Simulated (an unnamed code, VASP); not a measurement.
# One calculation of Cd, two programs

The input INCAR:

```
SYSTEM = Cd
PREC = Accurate
ENCUT = 520
EDIFF = 1E-7
ISMEAR = -1
SIGMA = 0.05
LREAL = .FALSE.
LASPH = .TRUE.
NELM = 150
ALGO = Normal
ISIF = 2
LWAVE = .FALSE.
LCHARG = .TRUE.
LNONCOLLINEAR = .TRUE.
MAGMOM = 0 0 0 0 0 0
LORBIT = 11
LSORBIT = .TRUE.
GGA_COMPAT = .FALSE.
LORBMOM = .TRUE.
GGA = PE
LVHAR = .TRUE.
NBANDS = 36
```

KPOINTS

```
regular mesh
0
G
  16 16 7
  0 0 0
```

POSCAR

```
Cd
1.0
    2.9788725081      0.0000000000      0.0000000000
   -1.4894362540      2.5797792666      0.0000000000
    0.0000000000      0.0000000000      5.6176500000
Cd
2
Direct
    0.3333333333      0.6666666667      0.2500000000
    0.6666666667      0.3333333333      0.7500000000
```

Input for the unnamed code:

```yaml
crystal:
  lattice:
    - [2.9788725081, 0.0, 0.0]
    - [-1.489436254, 2.5797792666, 0.0]
    - [0.0, 0.0, 5.61765]
  atoms:
    - { symbol: Cd, position: [0.3333333333, 0.6666666667, 0.25] }
    - { symbol: Cd, position: [0.6666666667, 0.3333333333, 0.75] }
kpoints:
  mp_grid: { grid: [16, 16, 7] }
  band_path:
    path:
      - [0.0, 0.0, 0.0]
      - [0.5, 0.0, 0.0]
      - [0.3333333333, 0.3333333333, 0.0]
      - [0.0, 0.0, 0.0]
      - [0.0, 0.0, 0.5]
      - [0.5, 0.0, 0.5]
      - [0.3333333333, 0.3333333333, 0.5]
      - [0.0, 0.0, 0.5]
      - [0.5, 0.0, 0.5]
    npoints: 5
scf:
  occupations: { method: fermi_dirac, width: 0.05 }
hamiltonian:
  xc: pbe
  pseudopotentials: { kind: all_electron, lapw: { basis_error: 0.001 } }
output:
  forces: true
  stress: true
  eigenvalues: true
magnetization:
  noncollinear: true
  spin_orbit: true
```

Alike in both runs: task single point; functional PBE; k mesh 16 × 16 × 7; occupations fermi-dirac, width 0.05 eV; non-collinear spin, spin-orbit coupling.

|  | VASP | unnamed code |
| --- | --- | --- |
| version | VASP 6.6.1 | unnamed code |
| potentials or method | VASP PAW PBE potentials, release 64 (Cd), cutoff 520 eV | all-electron LAPW |

|  | VASP | unnamed code | unnamed code less VASP |
| --- | --- | --- | --- |
| pressure (GPa) | 3.1 | 2.7 | -0.39 |
| traceless stress, the component that is largest in VASP (GPa) | -0.87 | -0.70 | +0.171 |

The unnamed code ran all-electron here, and VASP with PAW potentials.

Run times:

- unnamed code: 240 s of wall time on 1 thread of an AMD EPYC 7R43 (Zen 3), started by `dft run input.yaml --threads 1 --pin off --max-ram 2048MiB --backend cpu --events-out ev --progress --plain --runs-dir out`.

Each time is that of a single run on a host shared with other jobs, which can slow it. A time includes anything else that the run computed. The unnamed code was a development build. These times show the scale of the cost.
